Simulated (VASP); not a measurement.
## Bi4Au7 (a cell with a defect): single point with PBE

System: Bi4Au7 (a cell with a defect).

```
Bi Au
1.0
    -4.07041    0.08087    4.03323
     4.09463    0.04648    4.05745
    -0.03439    8.11416    0.12735
Bi Au
4 7
Cartesian
  0.0909 0.0091 7.9751
  0.0224 4.1980 4.1910
  1.8720 2.2363 1.9932
  1.9413 6.2150 6.0234
  1.1426 4.9384 1.1912
  1.0471 1.2377 5.1266
  0.9880 7.0210 3.0458
  0.9673 3.1857 6.9073
  3.1767 2.9737 5.0593
  3.0259 5.1210 3.1917
  -1.0063 1.0050 3.0282
```

```yaml
Program: VASP 6.6.1
Task: single point
Functional: PBE
Potentials_or_basis: VASP PAW PBE potentials, release 64 (Bi_d, Au)
Cutoff: 400 eV
k_mesh: 3 × 3 × 2
Occupations: gaussian, width 0.1 eV
Spin: no spin polarisation
Dipole_correction: no
Further_INCAR_settings: ALGO = Normal; EDIFF = 1e-06; NBANDS = 80
```

```json
{"Pressure": "-1.5 GPa", "Largest force": "1.804 eV/Å", "Band gap on the k mesh": "zero (an odd number of electrons rules out a gap without spin polarisation)"}
```

Forces in eV/Å, atoms in the order of the input:
```
Bi   0.187 -0.055  0.005
Bi  -0.048  0.172 -0.198
Bi  -0.022 -0.863  0.138
Bi  -0.039  0.137  0.291
Au  -0.392  0.230 -0.817
Au  -0.586 -1.325 -1.075
Au  -0.264  0.766  0.239
Au   0.153  0.656  0.945
Au   0.209  0.343 -0.195
Au   0.546  0.243  0.199
Au   0.256 -0.303  0.468
```

Stress tensor (GPa, compression positive):
```
-2.24  0.69 -0.64
 0.69 -0.11  0.01
-0.64  0.01 -2.12
```

Levels at points of the mesh, in eV from the Fermi level:
```tsv
k point	band 65	band 66	band 67	band 68	band 69	band 70	band 71	band 72	band 73	band 74
(0.00, 0.00, 0.00)	-1.37	-1.24	-1.07	-0.28	-0.20	0.35	1.08	1.22	1.75	2.29
(0.00, 0.00, 0.50)	-1.46	-1.35	-1.19	-0.32	-0.29	1.02	1.25	1.46	1.61	1.70
```

Run time: 5.7 min on 1 thread of Intel Xeon 8259CL (shared host), peak memory 0.33 GiB.

Caveat: the k points lie up to 0.39 Å⁻¹ apart, too coarse for converged energies and pressures of a metal; spin-orbit coupling is left out, which moves the levels of the heavy elements.
